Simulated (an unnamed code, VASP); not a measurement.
# BAs in VASP and in the unnamed code

Contents of INCAR:

```
SYSTEM = BAs
ALGO = Normal
EDIFF = 1E-7
EDIFFG = -0.08
ENCUT = 500
GGA = PE
GGA_COMPAT = .False.
IBRION = 2
ISIF = 3
ISMEAR = 0
LASPH = .True.
LCHARG = .False.
LREAL = .False.
LWAVE = .False.
NELM = 120
NELMIN = 4
NSW = 36
PREC = Accurate
SIGMA = 0.2
```

KPOINTS

```
k-points
0
Gamma
  7 7 7
  0 0 0
```

Contents of POSCAR:

```
BAs
1.0
    1.7435576000      1.0066434500      2.8305912100
   -1.7435576000      1.0066434500      2.8305912100
    0.0000000000     -2.0132869000      2.8305912100
B As
1 1
Direct
    0.0000000000      0.0000000000      0.0000000000
    0.5000000000      0.5000000000      0.5000000000
```

Input for the unnamed code:

```yaml
crystal:
  lattice:
    - [1.7435576, 1.00664345, 2.83059121]
    - [-1.7435576, 1.00664345, 2.83059121]
    - [0.0, -2.0132869, 2.83059121]
  atoms:
    - { symbol: B, position: [0.0, 0.0, 0.0] }
    - { symbol: As, position: [0.5, 0.5, 0.5] }
basis:
  ecutwfc: 420
kpoints:
  mp_grid: { grid: [7, 7, 7] }
hamiltonian:
  xc: pbe
scf:
  occupations: { method: gaussian, width: 0.2 }
  lower_state_search: "off"
output:
  forces: true
  stress: true
  eigenvalues: true
relax:
  adjacent_minimum: "off"
  f_tol: 0.08
  max_steps: 16
  cell: { stress_tol: 0.8 }
```

Change from the starting cell: species swapped into the MnS type (R-3m, No. 166).

Alike in both runs: task relaxation of cell and atoms; functional PBE; k mesh 7 × 7 × 7; occupations gaussian, width 0.2 eV; no spin polarisation.

```csv
,VASP,unnamed code
version,VASP 6.6.1,unnamed code
potentials or method,"VASP PAW PBE potentials, release 64 (B, As), cutoff 500 eV","scalar-relativistic, plane waves, PAW"
valence electrons in the cell,8,18
```

The unnamed code gave:

| Item | Value |
| --- | --- |
| gap on the k mesh at the Fermi level, each at its own relaxed structure (eV) | none |
| relaxed volume (Å³/atom) | 12.34 |
| relaxed cell length with the largest relative difference (Å) | 3.264 |

Problem. Which values does VASP return?

Solution. gap on the k mesh at the Fermi level, each at its own relaxed structure (eV): none; relaxed volume (Å³/atom): 12.35; relaxed cell length with the largest relative difference (Å): 3.264.

A gap of «none» marks a metal or a gap that the smearing closes. VASP's potentials hold 8 valence electrons a cell and the unnamed code's 18, so a difference there can come from the potentials and not from the codes.

Noted on VASP's run: the volume moved by over 15 %.

Cost of the runs:

|  | VASP | unnamed code |
| --- | --- | --- |
| wall time | not given | 3.2 s |
| run on | 1 core | 1 thread |
| processor | Intel Xeon 6975P-C (Granite Rapids) | AMD EPYC 9R45 (Zen 5) |
| launch command | `mpirun -np 1 vasp_std > vasp.out` | `dft run input.yaml --threads 1 --pin off --max-ram 2560MiB --backend cpu --events-out ev --progress --plain --runs-dir out` |

Each time is that of a single run on a shared host, so it is rough. The unnamed code's time covers its whole relaxation, of 5 steps. The unnamed code was a development build. These times show the scale of the cost.
